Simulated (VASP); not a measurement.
A run of VASP 6.6.1 is set up as follows.

File INCAR:

```
PREC     = Accurate       # precision mode
ENCUT    = 520            # plane-wave cutoff, eV
EDIFF    = 1E-6           # SCF threshold, eV
ISMEAR   = -1             # smearing method
SIGMA    = 0.06122561905347299 # smearing width, eV
LREAL    = F              # projectors in reciprocal space
LASPH    = T              # aspherical terms in the spheres
NELM     = 100            # most SCF steps
ALGO     = Normal         # electronic algorithm
ISIF     = 2              # what is computed and relaxed
LWAVE    = F              # write WAVECAR
LCHARG   = F              # write CHGCAR
GGA      = PE             # functional
NBANDS   = 43             # bands
```

KPOINTS

```
regular mesh
0
Gamma
  12 12 12
```

POSCAR

```
O3F2
1.0
    4.7641358755      0.0000000000      0.0000000000
    0.0000000000      4.7641358755      0.0000000000
    0.0000000000      0.0000000000      4.7641358755
F O
4 6
Direct
    0.2500000000      0.2500000000      0.2500000000
    0.7500000000      0.7500000000      0.2500000000
    0.7500000000      0.2500000000      0.7500000000
    0.2500000000      0.7500000000      0.7500000000
    0.5000000000      0.0000000000      0.0000000000
    0.0000000000      0.5000000000      0.0000000000
    0.0000000000      0.0000000000      0.5000000000
    0.5000000000      0.5000000000      0.0000000000
    0.5000000000      0.0000000000      0.5000000000
    0.0000000000      0.5000000000      0.5000000000
```

Potentials or basis: VASP PAW PBE potentials, release 64 (F, O).

Command:

```console
$ cat potpaw_PBE.64/F/POTCAR potpaw_PBE.64/O/POTCAR > POTCAR
$ mpirun -np 1 vasp_std > vasp.out
```

(1) Estimate the pressure.

(2) Estimate the band gap on the k mesh.

Results:

(1) 3.0 GPa.

(2) zero (bands 32 and 33 overlap by 0.35 eV).

Caveat: the cell stands under pressure.

Timing: the PBE single point behind this (10 atoms in its input) took 3.5 min of wall time on one MPI rank of Intel Xeon Platinum 8259CL (Skylake/Cascade Lake). The host was shared with other jobs.
